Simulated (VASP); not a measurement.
# Sn3Te (I4/mmm) in VASP: single point with PBE

Aim: the single point of Sn3Te with PBE.

Everything below comes from runs of VASP 6.6.1. Logs are shortened: lines on timing, memory, paths and dates and some standing lists are left out, and cuts for length are marked.

## Step 1: The cell of the first run

It takes space group I4/mmm (No. 139, tetragonal). Conventional cell: a = 4.592 Å, b = 4.592 Å, c = 11.003 Å, α = 90.00°, β = 90.00°, γ = 90.00°. Sn (site symmetry -4m2) has 8 Sn at 3.25 to 3.58 Å and 4 Te at 3.58 Å within 4.3 Å. Sn (site symmetry 4/mmm) has 4 Te at 3.25 Å and 8 Sn at 3.58 Å within 4.3 Å. Te (site symmetry 4/mmm) has 12 Sn at 3.25 to 3.58 Å within 4.3 Å.

## Step 2: Single point, PBE

POSCAR

```
Sn3Te
1.0
   -2.2961482799      2.2961482799      5.5012619897
    2.2961482799     -2.2961482799      5.5012619897
    2.2961482799      2.2961482799     -5.5012619897
Sn Te
3 1
Direct
    0.7500000000      0.2500000000      0.5000000000
    0.2500000000      0.7500000000      0.5000000000
    0.5000000000      0.5000000000      0.0000000000
    0.0000000000      0.0000000000      0.0000000000
```

INCAR.step1

```
SYSTEM = Sn3Te
ALGO = Fast
EDIFF = 1E-6
ENCUT = 520
GGA = PE
ISIF = 2
ISMEAR = 0
LASPH = .TRUE.
LCHARG = .TRUE.
LREAL = .FALSE.
LWAVE = .FALSE.
NBANDS = 32
NELM = 60
PREC = Accurate
SIGMA = 0.1
```

KPOINTS.step1

```
k-points
0
G
  14 14 14
  0 0 0
```

INCAR.step2

```
SYSTEM = Sn3Te
ALGO = Fast
EDIFF = 1E-6
ENCUT = 520
GGA = PE
ICHARG = 11
ISIF = 2
ISMEAR = -5
LASPH = .TRUE.
LCHARG = .FALSE.
LORBIT = 11
LREAL = .FALSE.
LWAVE = .FALSE.
NEDOS = 2001
NELM = 60
PREC = Accurate
SIGMA = 0.1
```

KPOINTS.step2

```
k-points
0
G
  21 21 21
  0 0 0
```

Potentials or basis: VASP PAW PBE potentials, release 64 (Sn_d, Te).

Run with:

```sh
$ cat potpaw_PBE.64/Sn_d/POTCAR potpaw_PBE.64/Te/POTCAR > POTCAR
$ cp INCAR.step1 INCAR
$ cp KPOINTS.step1 KPOINTS
$ mpirun -np 1 vasp_std > vasp.out
$ cp INCAR.step2 INCAR
$ cp KPOINTS.step2 KPOINTS
$ mpirun -np 1 vasp_std > vasp.out
```

OUTCAR:

```text
SYSTEM = Sn3Te
   EDIFF = 1E-6
   ENCUT = 520
   GGA = PE
   ICHARG = 11
   ISIF = 2
   ISMEAR = -5
   LASPH = .TRUE.
   LORBIT = 11
   LREAL = .FALSE.
   NELM = 60
   PREC = Accurate

 ion  position               nearest neighbor table
   1  0.750  0.250  0.500-   2 3.25   2 3.25   2 3.25   2 3.25   4 3.58   3 3.58   4 3.58   4 3.58
                             3 3.58   3 3.58   4 3.58   3 3.58
   2  0.250  0.750  0.500-   1 3.25   1 3.25   1 3.25   1 3.25   4 3.58   3 3.58   4 3.58   3 3.58
                             4 3.58   4 3.58   3 3.58   3 3.58
   3  0.500  0.500  0.000-   4 3.25   4 3.25   4 3.25   4 3.25   2 3.58   1 3.58   2 3.58   1 3.58
                             2 3.58   2 3.58   1 3.58   1 3.58
   4  0.000  0.000  0.000-   3 3.25   3 3.25   3 3.25   3 3.25   2 3.58   1 3.58   2 3.58   2 3.58
                             1 3.58   1 3.58   2 3.58   1 3.58

  LATTYP: Found a body centered tetragonal cell.
 ALAT       =     4.5922965598
 C/A-ratio  =     2.3958653010

  Lattice vectors:

 A1 = (  -2.2961482799,   2.2961482799,   5.5012619897)
 A2 = (   2.2961482799,  -2.2961482799,   5.5012619897)
 A3 = (   2.2961482799,   2.2961482799,  -5.5012619897)

Analysis of symmetry for initial positions (statically):
=====================================================================
 Subroutine PRICEL returns:
 Original cell was already a primitive cell.

 Routine SETGRP: Setting up the symmetry group for a
 body centered tetragonal supercell.

 Subroutine GETGRP returns: Found 16 space group operations
 (whereof 16 operations were pure point group operations)
 out of a pool of 16 trial point group operations.

The static configuration has the point symmetry D_4h.

Analysis of symmetry for dynamics (positions and initial velocities):
=====================================================================
 Subroutine PRICEL returns:
 Original cell was already a primitive cell.

 Routine SETGRP: Setting up the symmetry group for a
 body centered tetragonal supercell.

 Subroutine GETGRP returns: Found 16 space group operations
 (whereof 16 operations were pure point group operations)
 out of a pool of 16 trial point group operations.

The dynamic configuration has the point symmetry D_4h.

 Subroutine INISYM returns: Found 16 space group operations
 (whereof 16 operations are pure point group operations),
 and found     1 'primitive' translations

----------------------------------------------------------------------------------------

                                     Primitive cell

  volume of cell :     116.0171
[... 101 lines left out ...]
   ISIF   =      2    stress and relaxation
   ISYM   =      2    0-nonsym 1-usesym 2-fastsym
   POTIM  = 0.5000    time-step for ionic-motion
   TEBEG  =    0.0;   TEEND  =   0.0 temperature during run
   PSTRESS=    0.0 pullay stress
   NELECT =      48.0000    total number of electrons
   NUPDOWN=      -1.0000    fix difference up-down
   EMIN   =  10.00;   EMAX   =-10.00  energy-range for DOS
   EFERMI =   0.00;   METHOD = LEGACY
   ISMEAR =    -5;   SIGMA  =   0.10  broadening in eV -4-tet -1-fermi 0-gaus
   EFERMI_NEDOS =   21; number of points for ismear=-14 and -15
   IALGO  =     68    algorithm
   IMIX   =      4    mixing-type and parameters
     AMIX     =   0.40;   BMIX     =  1.00
     AMIX_MAG =   1.60;   BMIX_MAG =  1.00
  volume/ion in A,a.u.               =      29.00       195.73
  Fermi-wavevector in a.u.,A,eV,Ry     =   1.219873  2.305225 20.246686  1.488089
  Thomas-Fermi vector in A             =   2.355110
   LORBIT       =     11    0 simple, 1 ext, 2 COOP (PROOUT), +10 PAW based schemes
   GGA     = PE    functional components
   LHFCALC =     F    Hartree Fock is set to
   AEXX    =    0.0000 exact exchange contribution
   IVDW    =     0    specifies the selected vdW correction
   LEPSILON=     F    determine dielectric tensor
   LRPA    =     F    only Hartree local field effects (RPA)
 non-spin polarized calculation
 RMM-DIIS sequential band-by-band and
 Fermi weights with tetrahedron method with Bloechl corrections
  energy-cutoff  :      520.00
  volume of cell :      116.02
 maximum number of plane-waves:      3164

 number of electron      47.9999996 magnetization

 Free energy of the ion-electron system (eV)
  ---------------------------------------------------
  ext. energy  EPLUGINS =         0.00000000
  ---------------------------------------------------
  free energy    TOTEN  =       -14.45498338 eV

  energy without entropy =      -14.45498338  energy(sigma->0) =      -14.45498338

 E-fermi :   7.5891     XC(G=0): -10.0249

 val. band max:        7.6434858831   @ k =  -0.1905   0.4286   0.0476
 cond. band min:       7.4779633797   @ k =  -0.1429   0.2381   0.1429
 fundamental gap:     -0.1655225034
 Fermi energy:         7.5890897549

 k-point     1 :       0.0000    0.0000    0.0000
  band No.  band energies     occupation
      1     -14.1583      2.00000
      2     -14.1361      2.00000
      3     -14.1166      2.00000
      4     -14.1127      2.00000
      5     -14.1027      2.00000
      6     -14.1027      2.00000
[... 733 lines left out ...]
     27       9.0768      0.00000
     28       9.7695      0.00000

 [... further k-points ...]
[... 5 lines left out ...]
  --------------------------------------------------------------------------------------
  -------------------------------------------------------------------------------------
  Total       -0.0056435     -0.0056435     -0.0820059      0.0000000      0.0000000     -0.0000000
  in kB       -0.0779356     -0.0779356     -1.1324873      0.0000000      0.0000000     -0.0000000
  external PRESSURE =      -0.4294528 kB  Pullay stress =       0.0000000 kB

 VOLUME and BASIS-vectors are now :
 -----------------------------------------------------------------------------
  energy-cutoff  :      520.00
  volume of cell :      116.02
      direct lattice vectors                 reciprocal lattice vectors
    -2.296148280  2.296148280  5.501261990     0.000000000  0.217755972  0.090888236
     2.296148280 -2.296148280  5.501261990     0.217755972  0.000000000  0.090888236
     2.296148280  2.296148280 -5.501261990     0.217755972  0.217755972  0.000000000

 POSITION                                       TOTAL-FORCE (eV/Angst)
 -----------------------------------------------------------------------------------
      0.00000      2.29615      2.75063        -0.000000     -0.000000     -0.000000
      2.29615      0.00000      2.75063         0.000000     -0.000000     -0.000000
      0.00000      0.00000      5.50126        -0.000000      0.000000      0.000000
      0.00000      0.00000      0.00000        -0.000000      0.000000      0.000000
 -----------------------------------------------------------------------------------
    total drift:                                0.000000     -0.000000      0.000000

  FREE ENERGIE OF THE ION-ELECTRON SYSTEM (eV)
  ---------------------------------------------------
  free  energy   TOTEN  =       -14.4549833774 eV

  energy  without entropy=      -14.4549833774  energy(sigma->0) =      -14.45498338

 total charge

# of ion       s       p       d       tot
------------------------------------------
    1        1.314   0.821   9.966  12.101
    2        1.314   0.821   9.966  12.101
    3        1.340   0.775   9.973  12.087
    4        1.420   1.861   0.037   3.318
--------------------------------------------------
tot          5.388   4.277  29.942  39.608
```

OSZICAR.step1:

```text
N       E                     dE             d eps       ncg     rms          rms(c)
DAV:   1     0.443825573324E+03    0.44383E+03   -0.23262E+04 16152   0.209E+03
DAV:   2     0.427795529860E+02   -0.40105E+03   -0.38938E+03 15656   0.542E+02
DAV:   3    -0.120338970630E+02   -0.54813E+02   -0.53096E+02 18816   0.171E+02
DAV:   4    -0.144275118681E+02   -0.23936E+01   -0.23829E+01 17576   0.383E+01
DAV:   5    -0.145135840781E+02   -0.86072E-01   -0.86067E-01 23600   0.747E+00    0.621E+00
RMM:   6    -0.144693812541E+02    0.44203E-01   -0.59369E-02 18692   0.199E+00    0.377E+00
RMM:   7    -0.144595696360E+02    0.98116E-02   -0.47018E-02 18347   0.155E+00    0.354E-01
RMM:   8    -0.144589134678E+02    0.65617E-03   -0.69403E-03 20399   0.842E-01    0.873E-02
RMM:   9    -0.144591457526E+02   -0.23228E-03   -0.23591E-03 22650   0.364E-01    0.745E-02
RMM:  10    -0.144591907910E+02   -0.45038E-04   -0.44165E-04 24627   0.153E-01    0.309E-02
RMM:  11    -0.144591933944E+02   -0.26034E-05   -0.69004E-05 25435   0.517E-02    0.122E-02
RMM:  12    -0.144591916355E+02    0.17588E-05   -0.65270E-06 16530   0.198E-02    0.207E-03
RMM:  13    -0.144591914064E+02    0.22910E-06   -0.24422E-06 12681   0.118E-02
   1 F= -.14459191E+02 E0= -.14454044E+02  d E =-.102953E-01
```

Wall time 68 min (1 thread of Oxide Virtual Turin-like, shared host); peak memory 1.8 GiB.

What came out:

- Valence electrons inside the program's atomic spheres: Sn 12.10, 12.09 (each value once); Te 3.32

Caveat: spin-orbit coupling is left out, which moves the levels of the heavy elements.
